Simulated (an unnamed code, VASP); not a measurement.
# Two plane-wave programs on Al3Sb2P

Contents of POSCAR:

```
Al3Sb2P
1.0
   -2.1201361941      6.3610400827      2.9942478201
    2.1201361941     -6.3610400827      2.9942478201
    2.1201361941      6.3610400827     -2.9942478201
P Al Sb
1 3 2
Direct
    0.0028993382      0.0028993382      0.0000000000
    0.2165888353      0.7165888353      0.5000000000
    0.6142393793      0.7673189262      0.8469204531
    0.9203984731      0.7673189262      0.1530795469
    0.3332560039     -0.0020630129      0.3353190168
    0.6626179703     -0.0020630129      0.6646809832
```

INCAR.step1

```
SYSTEM = Al3Sb2P
PREC = Accurate
ENCUT = 520
ISMEAR = 0
SIGMA = 0.01
LREAL = .False.
LASPH = .True.
NELM = 60
NBANDS = 21
GGA = PE
ALGO = Normal
EDIFF = 1E-4
LWAVE = .True.
LCHARG = .False.
```

The input INCAR.step2:

```
SYSTEM = Al3Sb2P
PREC = Accurate
ENCUT = 520
EDIFF = 1E-6
ISMEAR = 0
SIGMA = 0.01
LREAL = .False.
LASPH = .True.
NELM = 60
ALGO = Normal
ISIF = 2
LWAVE = .False.
LCHARG = .False.
METAGGA = R2SCAN
LMIXTAU = .True.
NBANDS = 21
ISTART = 1
```

KPOINTS

```
Automatic mesh
0
Gamma
  6 6 6
  0 0 0
```

Input for the unnamed code:

```yaml
crystal:
  lattice:
    - [-2.1201361941, 6.3610400827, 2.9942478201]
    - [2.1201361941, -6.3610400827, 2.9942478201]
    - [2.1201361941, 6.3610400827, -2.9942478201]
  atoms:
    - { symbol: P, position: [0.0028993382, 0.0028993382, 0.0] }
    - { symbol: Al, position: [0.2165888353, 0.7165888353, 0.5] }
    - { symbol: Sb, position: [0.3332560039, -0.0020630129, 0.3353190168] }
    - { symbol: Al, position: [0.6142393793, 0.7673189262, 0.8469204531] }
    - { symbol: Sb, position: [0.6626179703, -0.0020630129, 0.6646809832] }
    - { symbol: Al, position: [0.9203984731, 0.7673189262, 0.1530795469] }
kpoints:
  mp_grid: { grid: [6, 6, 6] }
hamiltonian:
  xc: r2scan
scf:
  occupations: { method: fixed }
  n_extra_bands: 5
output:
  forces: true
  stress: true
  eigenvalues: true
```

Alike in both runs: task single point; functional r2SCAN; k mesh 6 × 6 × 6; no spin polarisation.

|  | VASP | unnamed code |
| --- | --- | --- |
| version | VASP 6.6.1 | unnamed code |
| potentials or method | VASP PAW PBE potentials, release 64 (P, Al, Sb) | plane waves, PAW |
| plane-wave cutoff (eV) | 520 | 500 |
| occupations | gaussian, width 0.01 eV | fixed |
| valence electrons in the cell | 24 | 44 |

VASP gave:

- gap on the k mesh at the Fermi level (eV): 1.20
- pressure (GPa): -1.8
- rms of the force components (eV/Å): 0.022

Question: What did the unnamed code give for the same quantities?

Answer: gap on the k mesh at the Fermi level (eV): 1.21; pressure (GPa): -1.8; rms of the force components (eV/Å): 0.018.

VASP's potentials were made for PBE, not for r2SCAN. VASP's potentials hold 24 valence electrons a cell and the unnamed code's 44, so a difference there can come from the potentials and not from the codes.

Spin-orbit coupling is off throughout.

Time and hardware:

- unnamed code: 33 s of wall time on 2 threads of an Arm Neoverse N1, started by `dft run input.yaml --threads 2 --pin off --max-ram 3686MiB --backend cpu --events-out ev --progress --plain --runs-dir out`.

Each run was timed once on a shared host, so it is rough. A run may also have computed things that aren't shown. The unnamed code was a development build. These times show the scale of the cost.
